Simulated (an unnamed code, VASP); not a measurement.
One calculation of TiSe, two programs

```
CELL_PARAMETERS angstrom
6.52952 0.00000 0.00000
0.00000 3.53328 0.00000
0.00000 0.00000 6.32589
ATOMIC_POSITIONS crystal
Ti 0.00459 0.25000 0.80912
Ti 0.49541 0.75000 0.30912
Ti 0.50459 0.25000 0.69088
Ti 0.99541 0.75000 0.19088
Se 0.21883 0.25000 0.41566
Se 0.28117 0.75000 0.91566
Se 0.71883 0.25000 0.08434
Se 0.78117 0.75000 0.58434
```

Alike in both runs: functional r2SCAN; k mesh 5 × 10 × 6; occupations fermi-dirac, width 0.1 eV; no spin polarisation.

The unnamed code relaxed the structure, and its values are those at the end. VASP's run is a single point on that final structure, the one shown.

|  | VASP | unnamed code |
| --- | --- | --- |
| version | VASP 6.6.1 | unnamed code |
| potentials or method | VASP PAW PBE potentials, release 64 (Ti_sv, Se), cutoff 520 eV | PAW plane waves |
| valence electrons in the cell | 72 | 112 |

|  | VASP | unnamed code | unnamed code less VASP |
| --- | --- | --- | --- |
| pressure (GPa) | -3.6 | -3.9 | -0.32 |
| rms of the force components (eV/Å) | 0.014 | 0.004 | -0.0107 |

VASP's potentials were made for PBE, not for r2SCAN. VASP's potentials hold 72 valence electrons a cell and the unnamed code's 112, so a difference there can come from the potentials and not from the codes. The unnamed code's warnings: stress scf threshold loose.

Run times:

- unnamed code: 65 s of wall time on 2 threads of an AMD EPYC 9R45 (Zen 5), started by `dft run input.yaml --threads 2 --pin off --max-ram 5632MiB --backend cpu --events-out ev --progress --plain --runs-dir out`.

Each run was timed once on a host shared with other jobs, which can slow it. The unnamed code's time covers its whole relaxation, of 3 steps. The unnamed code was a development build.
